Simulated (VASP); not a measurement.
Here is a VASP 6.6.1 calculation.

INCAR

```
PREC     = Accurate       # precision mode
ENCUT    = 520            # plane-wave cutoff, eV
EDIFF    = 1E-8           # SCF threshold, eV
ISMEAR   = -1             # smearing method
SIGMA    = 0.01           # smearing width, eV
LREAL    = Auto         
LASPH    = T              # aspherical terms in the spheres
NELM     = 150            # most SCF steps
ALGO     = Normal         # electronic algorithm
ISIF     = 2              # what is computed and relaxed
LWAVE    = F              # write WAVECAR
LCHARG   = F              # write CHGCAR
ISPIN    = 2              # spin polarisation
MAGMOM   = 0 0 0 0 0 0 0 0 0 0 0 0 0 0 0 0 0 0 0 0 0 0 0 0 0 0 0 1 0 0 0 0 0 0 0 0 0 0 0 0 0 0 0 0 0 0 0 0 0 0 0 0 0 0 # initial moments
LORBIT   = 11             # projections on sites
GGA      = PE             # functional
LEFG     = T            
NBANDS   = 144            # bands
LUSENCCL = F
```

KPOINTS

```
regular mesh
0
Gamma
  3 3 3
```

File POSCAR:

```
B27P26C
1.0
    0.0000000000      6.8070000000      6.8070000000
    6.8070000000      0.0000000000      6.8070000000
    6.8070000000      6.8070000000      0.0000000000
B C P
27 1 26
Direct
    0.0000000000      0.0000000000      0.0000000000
    0.0000000000      0.0000000000      0.3333333333
    0.0000000000      0.0000000000      0.6666666667
    0.0000000000      0.3333333333      0.0000000000
    0.0000000000      0.3333333333      0.3333333333
    0.0000000000      0.3333333333      0.6666666667
    0.0000000000      0.6666666667      0.0000000000
    0.0000000000      0.6666666667      0.3333333333
    0.0000000000      0.6666666667      0.6666666667
    0.3333333333      0.0000000000      0.0000000000
    0.3333333333      0.0000000000      0.3333333333
    0.3333333333      0.0000000000      0.6666666667
    0.3333333333      0.3333333333      0.0000000000
    0.3333333333      0.3333333333      0.3333333333
    0.3333333333      0.3333333333      0.6666666667
    0.3333333333      0.6666666667      0.0000000000
    0.3333333333      0.6666666667      0.3333333333
    0.3333333333      0.6666666667      0.6666666667
    0.6666666667      0.0000000000      0.0000000000
    0.6666666667      0.0000000000      0.3333333333
    0.6666666667      0.0000000000      0.6666666667
    0.6666666667      0.3333333333      0.0000000000
    0.6666666667      0.3333333333      0.3333333333
    0.6666666667      0.3333333333      0.6666666667
    0.6666666667      0.6666666667      0.0000000000
    0.6666666667      0.6666666667      0.3333333333
    0.6666666667      0.6666666667      0.6666666667
    0.0833333333      0.0833333333      0.0833333333
    0.0833333333      0.0833333333      0.4166666667
    0.0833333333      0.0833333333      0.7500000000
    0.0833333333      0.4166666667      0.0833333333
    0.0833333333      0.4166666667      0.4166666667
    0.0833333333      0.4166666667      0.7500000000
    0.0833333333      0.7500000000      0.0833333333
    0.0833333333      0.7500000000      0.4166666667
    0.0833333333      0.7500000000      0.7500000000
    0.4166666667      0.0833333333      0.0833333333
    0.4166666667      0.0833333333      0.4166666667
    0.4166666667      0.0833333333      0.7500000000
    0.4166666667      0.4166666667      0.0833333333
    0.4166666667      0.4166666667      0.4166666667
    0.4166666667      0.4166666667      0.7500000000
    0.4166666667      0.7500000000      0.0833333333
    0.4166666667      0.7500000000      0.4166666667
    0.4166666667      0.7500000000      0.7500000000
    0.7500000000      0.0833333333      0.0833333333
    0.7500000000      0.0833333333      0.4166666667
    0.7500000000      0.0833333333      0.7500000000
    0.7500000000      0.4166666667      0.0833333333
    0.7500000000      0.4166666667      0.4166666667
    0.7500000000      0.4166666667      0.7500000000
    0.7500000000      0.7500000000      0.0833333333
    0.7500000000      0.7500000000      0.4166666667
    0.7500000000      0.7500000000      0.7500000000
```

Potentials or basis: VASP PAW PBE potentials, release 64 (B, C, P).

Launch:

```bash
$ cat potpaw_PBE.64/B/POTCAR potpaw_PBE.64/C/POTCAR potpaw_PBE.64/P/POTCAR > POTCAR
$ mpirun -np 1 vasp_std > vasp.out
```

Question: What does it give for the net moment?

Answer: 0.59 μB per cell.

Question: What does it give for the site moments?

Answer: B +0.01; C +0.04; P +0.01, +0.00 (each value once) μB.

Forces in eV/Å, atoms in the order of the input:
```
B    1.443  1.443  1.443
B   -1.443 -1.443  1.443
B    0.000  0.000  0.088
B   -1.443  1.443 -1.443
B    0.000  0.026  0.026
B   -0.026  0.000  0.026
B    0.000  0.088  0.000
B   -0.026  0.026  0.000
B   -0.088  0.000  0.000
B    1.443 -1.443 -1.443
B    0.026  0.000  0.026
B    0.000 -0.026  0.026
B    0.026  0.026  0.000
B    0.000  0.000  0.000
B   -0.026 -0.026  0.000
B    0.000  0.026 -0.026
B   -0.026  0.000 -0.026
B   -0.012  0.012  0.012
B    0.088  0.000  0.000
B    0.026 -0.026  0.000
B    0.000 -0.088  0.000
B    0.026  0.000 -0.026
B    0.000 -0.026 -0.026
B    0.012 -0.012  0.012
B    0.000  0.000 -0.088
B    0.012  0.012 -0.012
B   -0.012 -0.012 -0.012
C    0.000  0.000  0.000
P   -0.216 -0.216 -0.081
P    0.216  0.216 -0.081
P   -0.216 -0.081 -0.216
P    0.030 -0.030 -0.030
P    0.081  0.216 -0.216
P    0.216 -0.081  0.216
P    0.081 -0.216  0.216
P    0.018 -0.018 -0.018
P   -0.081 -0.216 -0.216
P   -0.030  0.030 -0.030
P    0.216  0.081 -0.216
P   -0.030 -0.030  0.030
P    0.030  0.030  0.030
P    0.000  0.000 -0.039
P    0.216 -0.216  0.081
P    0.000 -0.039  0.000
P    0.039  0.000  0.000
P   -0.081  0.216  0.216
P   -0.216  0.081  0.216
P   -0.018  0.018 -0.018
P   -0.216  0.216  0.081
P   -0.039  0.000  0.000
P    0.000  0.039  0.000
P   -0.018 -0.018  0.018
P    0.000  0.000  0.039
P    0.018  0.018  0.018
```

Caveat: without QUAD_EFG the Cq values of the log hold for a quadrupole moment of 1 mb, not for the nuclei.

Timing: the VASP run behind this (54 atoms in its input) needed 6.9 min (wall time) on one NVIDIA H100 GPU, with one MPI rank of AMD EPYC 7R13 (Zen 3). The host and GPU were shared with other jobs.
